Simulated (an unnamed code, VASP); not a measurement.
# InO5 in VASP and in the unnamed code

```
In O
1.0
     0.00000    3.10195    3.10195
     3.10195    0.00000    3.10195
     3.10195    3.10195    0.00000
In O
1 5
Cartesian
  3.1020 3.1020 3.1020
  4.6529 4.6529 4.6529
  2.3264 0.7756 2.3264
  0.7756 0.7756 0.7756
  0.7756 2.3264 2.3264
  2.3264 2.3264 0.7756
```

Alike in both runs: task relaxation of cell and atoms; functional PBE; k mesh 6 × 6 × 6; occupations gaussian, width 0.1 eV; collinear spin.

|  | VASP | unnamed code |
| --- | --- | --- |
| version | VASP 6.6.1 | unnamed code |
| potentials or method | VASP PAW PBE potentials, release 64 (In_d, O) | scalar-relativistic, plane waves, PAW |
| plane-wave cutoff (eV) | 600 | 420 |
| valence electrons in the cell | 43 | 43 |

```tsv
	VASP	unnamed code	unnamed code less VASP
gap on the k mesh at the Fermi level, each at its own relaxed structure (eV)	none	none	-
net moment per atom (μB)	0.49	0.49	+0.002
size of the moment on the site where the two differ most (μB)	1.05	1.23	+0.176
relaxed volume (Å³/atom)	9.68	9.73	+0.047
relaxed length of the cell vector where the two differ most in proportion (Å)	4.347	4.354	+0.0070
```

Site moments also hang on the region over which each program counts them. A gap of «none» marks a metal or a gap that the smearing closes.

Run times:

- unnamed code: 21 s of wall time on 1 thread of an Arm Neoverse V2, started by `dft run input.yaml --threads 1 --pin off --max-ram 2560MiB --backend cpu --events-out ev --progress --plain --runs-dir out`.

Each time is that of a single run on a host shared with other jobs, which can slow it. The unnamed code's time covers its whole relaxation, of 3 steps. The unnamed code was a development build.
